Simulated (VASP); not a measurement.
Here is a VASP 6.6.1 calculation.

File INCAR:

```
  PREC = Accurate
  ENCUT = 500
  EDIFF = 1E-6
  ISMEAR = -1
  SIGMA = 0.02
  LREAL = False
  LASPH = True
  NELM = 120
  ALGO = Normal
  ISIF = 2
  LWAVE = False
  LCHARG = True
  GGA = PE
  LELF = True
  LVHAR = True
  NBANDS = 10
  GGA_COMPAT = False
```

KPOINTS

```
Automatic mesh
0
Gamma
  7 7 7
```

Contents of POSCAR:

```
K
1.0
   -2.6391323221      2.6391323221      2.6391323221
    2.6391323221     -2.6391323221      2.6391323221
    2.6391323221      2.6391323221     -2.6391323221
K
1
Direct
    0.0000000000      0.0000000000      0.0000000000
```

Potentials or basis: VASP PAW PBE potentials, release 64 (K_sv).

Run with:

```sh
$ cat potpaw_PBE.64/K_sv/POTCAR > POTCAR
$ mpirun -np 1 vasp_std > vasp.out
```

(1) Estimate the pressure.

Answers

(1) 0.0 GPa.

The PBE single point behind this needed 14 s of wall time on one MPI rank of Intel Xeon 8259CL. The host was shared, so the time is rough.
